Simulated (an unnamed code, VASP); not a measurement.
# Two plane-wave programs on La

The input POSCAR:

```
La
1.0
   -2.0680956685      2.0680956685      2.0680956685
    2.0680956685     -2.0680956685      2.0680956685
    2.0680956685      2.0680956685     -2.0680956685
La
1
Direct
    0.0000000000      0.0000000000      0.0000000000
```

File INCAR.step1:

```
PREC = Accurate ; ENCUT = 520
ISMEAR = -1 ; SIGMA = 0.1
LREAL = False ; LASPH = True
NELM = 60 ; NBANDS = 12
GGA = PE ; ALGO = Normal
EDIFF = 1E-4 ; LWAVE = True
LCHARG = False
```

File INCAR.step2:

```
PREC = Accurate ; ENCUT = 520
EDIFF = 1E-7 ; ISMEAR = -1
SIGMA = 0.1 ; LREAL = False
LASPH = True ; NELM = 60
ALGO = Normal ; ISIF = 2
LWAVE = False ; LCHARG = True
METAGGA = R2SCAN ; LMIXTAU = True
LELF = True ; LVHAR = True
NBANDS = 12 ; ISTART = 1
```

File KPOINTS:

```
Automatic mesh
0
Gamma
  12 12 12
```

Input for the unnamed code:

```yaml
crystal:
  lattice:
    - [-2.0680956685, 2.0680956685, 2.0680956685]
    - [2.0680956685, -2.0680956685, 2.0680956685]
    - [2.0680956685, 2.0680956685, -2.0680956685]
  atoms:
    - { symbol: La, position: [0.0, 0.0, 0.0] }
hamiltonian:
  xc: r2scan
  pseudopotentials:
    kind: paw
    paw:
      La: "pseudopotentials/La.paw"
basis:
  ecutwfc: 500
  fft_grid_basis: typed
kpoints:
  mp_grid: { grid: [12, 12, 12], shift: [0, 0, 0] }
magnetization:
  spin_polarized: false
scf:
  occupations: { method: fermi_dirac, width: 0.1 }
  lower_state_search: "off"
output:
  stress: true
```

Alike in both runs: task single point; functional r2SCAN; k mesh 12 × 12 × 12; occupations fermi-dirac, width 0.1 eV; no spin polarisation.

|  | VASP | unnamed code |
| --- | --- | --- |
| version | VASP 6.6.1 | unnamed code |
| potentials or method | VASP PAW PBE potentials, release 64 (La) | plane waves (500 eV) with PAW, scalar-relativistic |
| plane-wave cutoff (eV) | 520 | 500 |
| valence electrons in the cell | 11 | 11 |

The unnamed code gave:

```
pressure (GPa) : 2.3
```

Question: What did VASP give for the same quantities?

Answer: Pressure (GPa): 2.4.

VASP's potentials were made for PBE, not for r2SCAN.

Spin-orbit coupling is off throughout.

How long it took:

- unnamed code: 6 s of wall time on 1 thread of an Intel Xeon Platinum 8259CL (Skylake/Cascade Lake), started by `dft run input.yaml --threads 1 --pin off --max-ram 3584MiB --backend cpu --events-out ev --progress --plain --runs-dir out`.

Each run was timed once on a shared host, so it is rough. A time includes anything else that the run computed. The unnamed code was a development build.
